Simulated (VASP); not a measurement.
Input of a VASP 6.6.1 run:

INCAR

```
SYSTEM = TeWO
PREC = Accurate
ENCUT = 520
EDIFF = 1E-6
ISMEAR = -1
SIGMA = 0.02
LREAL = .FALSE.
LASPH = .TRUE.
NELM = 60
ALGO = Normal
ISIF = 2
LWAVE = .FALSE.
LCHARG = .FALSE.
LDIPOL = .TRUE.
IDIPOL = 3
DIPOL = 0.5 0.5 0.294
GGA = CA
NBANDS = 20
```

The input KPOINTS:

```
Automatic mesh
0
G
  12 12 1
  0 0 0
```

The input POSCAR:

```
TeWO
1.0
    3.1298146857      0.0000000000      0.0000000000
   -1.5649073428      2.7104990269      0.0000000000
    0.0000000000      0.0000000000     30.6454919224
W O Te
1 1 1
Direct
    0.3333333333      0.6666666667      0.3035758868
    0.6666666667      0.3333333333      0.3377494483
    0.6666666667      0.3333333333      0.2397177909
```

Potentials or basis: VASP PAW LDA potentials, release 64 (W_sv, O, Te).

The run is started by

```console
$ cat potpaw_LDA.64/W_sv/POTCAR potpaw_LDA.64/O/POTCAR potpaw_LDA.64/Te/POTCAR > POTCAR
$ mpirun -np 1 vasp_std > vasp.out
```

Problem. Estimate the band gap on the k mesh.

Solution. 0.69 eV (least direct gap 1.64 eV).

Problem. Estimate the largest force.

Solution. 0.157 eV/Å.

Forces in eV/Å, atoms in the order of the input:
```
W    0.000  0.000 -0.075
O    0.000  0.000  0.157
Te   0.000  0.000 -0.082
```

Caveat: spin-orbit coupling is left out, which moves the levels of the heavy elements.

The LDA single point behind this (3 atoms in its input) needed 64 s (wall time) on one MPI rank of Intel Xeon 6975P-C (Granite Rapids). The host was shared with other jobs.
